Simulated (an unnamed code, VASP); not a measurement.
## One calculation of Ir, two programs

POSCAR

```
Ir
1.0
    0.0000000000      1.9156000000      1.9156000000
    1.9156000000      0.0000000000      1.9156000000
    1.9156000000      1.9156000000      0.0000000000
Ir
1
Direct
    0.0000000000      0.0000000000      0.0000000000
```

INCAR.step1

```
PREC = Accurate
ENCUT = 620
ISMEAR = -1
SIGMA = 0.05
LREAL = False
LASPH = True
NELM = 120
NBANDS = 14
GGA = PE
ALGO = Normal
EDIFF = 1E-5
LWAVE = True
LCHARG = False
GGA_COMPAT = False
```

The input INCAR.step2:

```
PREC = Accurate
ENCUT = 620
EDIFF = 1E-6
ISMEAR = -1
SIGMA = 0.05
LREAL = False
LASPH = True
NELM = 120
ALGO = Normal
ISIF = 2
LWAVE = False
LCHARG = False
METAGGA = R2SCAN
LMIXTAU = True
NBANDS = 14
ISTART = 1
GGA_COMPAT = False
```

The input KPOINTS:

```
Automatic mesh
0
Gamma
  13 13 13
```

Input for the unnamed code:

```yaml
crystal:
  lattice:
    - [0.0, 1.9156, 1.9156]
    - [1.9156, 0.0, 1.9156]
    - [1.9156, 1.9156, 0.0]
  atoms:
    - { symbol: Ir, position: [0.0, 0.0, 0.0] }
basis:
  ecutwfc: 571.4391111657479
kpoints:
  mp_grid:
    grid: [13, 13, 13]
hamiltonian:
  xc: r2scan
scf:
  occupations:
    method: fermi_dirac
    width: 0.05
output:
  stress: true
```

Alike in both runs: task single point; functional r2SCAN; k mesh 13 × 13 × 13; occupations fermi-dirac, width 0.05 eV; no spin polarisation.

|  | VASP | unnamed code |
| --- | --- | --- |
| version | VASP 6.6.1 | unnamed code |
| potentials or method | VASP PAW PBE potentials, release 64 (Ir_sv_GW), cutoff 620 eV | plane waves, PAW |
| valence electrons in the cell | 17 | 17 |

```csv
,VASP,unnamed code,unnamed code less VASP
pressure (GPa),3.3,4.3,+0.95
```

VASP's potentials were made for PBE, not for r2SCAN. With one functional, cell and mesh, what is left measures potentials, basis and numerics.

Spin-orbit coupling is off throughout.
